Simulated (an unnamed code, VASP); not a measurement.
## Hf2CO2: VASP beside the unnamed code

File INCAR:

```
PREC = Accurate
ENCUT = 520
EDIFF = 1E-6
ISMEAR = 0
SIGMA = 0.04
LREAL = False
LASPH = True
NELM = 120
ALGO = Normal
ISIF = 2
LWAVE = False
LCHARG = False
LDIPOL = True
IDIPOL = 3
DIPOL = 0.5 0.5 0.618
GGA = PS
IVDW = 12
NBANDS = 26
GGA_COMPAT = False
NELMDL = -8
```

Contents of KPOINTS:

```
Automatic mesh
0
Gamma
  12 12 1
```

POSCAR

```
Hf2CO2
1.0
    3.2404358018      0.0000000000      0.0000000000
   -1.6202179009      2.8062997237      0.0000000000
    0.0000000000      0.0000000000     26.1400000000
O Hf C
2 2 1
Direct
    0.0000000000      0.0000000000      0.5308687997
    0.3333333333      0.6666666667      0.7058625826
    0.3333333333      0.6666666667      0.5660547614
    0.0000000000      0.0000000000      0.6703486696
    0.6666666667      0.3333333333      0.6181872730
```

Input for the unnamed code:

```yaml
crystal:
  lattice:
    - [3.2404358018, 0.0, 0.0]
    - [-1.6202179009, 2.8062997237, 0.0]
    - [0.0, 0.0, 26.14]
  atoms:
    - { symbol: O, position: [0.0, 0.0, 0.5308687997] }
    - { symbol: Hf, position: [0.3333333333, 0.6666666667, 0.5660547614] }
    - { symbol: C, position: [0.6666666667, 0.3333333333, 0.618187273] }
    - { symbol: Hf, position: [0.0, 0.0, 0.6703486696] }
    - { symbol: O, position: [0.3333333333, 0.6666666667, 0.7058625826] }
basis:
  ecutwfc: 420
kpoints:
  mp_grid: { grid: [12, 12, 1] }
hamiltonian:
  xc: pbesol
  dispersion: d3bj
  pseudopotentials: { kind: paw, paw: { folder: soft_1 } }
scf:
  occupations: { method: gaussian, width: 0.04 }
  n_extra_bands: 7
  max_iter: 160
output:
  forces: true
  eigenvalues: true
  write_density: true
  write_potential: true
  elf: true
  volumetric_format: npy
efield:
  axis: 3
  dipole_correction: true
```

Alike in both runs: task single point; functional PBEsol; dispersion D3(BJ); k mesh 12 × 12 × 1; occupations gaussian, width 0.04 eV; no spin polarisation.

|  | VASP | unnamed code |
| --- | --- | --- |
| version | VASP 6.6.1 | unnamed code |
| potentials or method | VASP PAW PBE potentials, release 64 (O, Hf_pv, C) | scalar-relativistic, plane waves, PAW |
| plane-wave cutoff (eV) | 520 | 420 |
| valence electrons in the cell | 36 | 68 |

VASP gave:

- gap on the k mesh at the Fermi level (eV): 0.97
- least direct gap on the mesh (eV): 2.12
- rms of the force components (eV/Å): 0.061

Question: Estimate the unnamed code's values.

Answer: gap on the k mesh at the Fermi level (eV): 0.94; least direct gap on the mesh (eV): 2.11; rms of the force components (eV/Å): 0.038.

VASP's potentials were made for PBE, not for PBEsol, and the unnamed code warns of the same on its side. VASP's potentials hold 36 valence electrons a cell and the unnamed code's 68, so a difference there can come from the potentials and not from the codes. The unnamed code's warnings: eigensolver not converged, xc potential rough in thin density.

Spin-orbit coupling is off throughout.

Run times:

|  | VASP | unnamed code |
| --- | --- | --- |
| wall time | not given | 12 s |
| run on | 1 core | 2 threads |
| processor | Intel Xeon Platinum 8175M (Skylake/Cascade Lake) | Intel Xeon Platinum 8375C (Ice Lake) |
| launch command | `mpirun -np 1 vasp_std > vasp.out` | `dft run input.yaml --threads 2 --pin off --max-ram 5120MiB --backend cpu --events-out ev --progress --plain --runs-dir out` |

Each time is that of a single run on a shared host, so it is rough. A run may also have computed things that aren't shown. The unnamed code was a development build. These times show the scale of the cost.
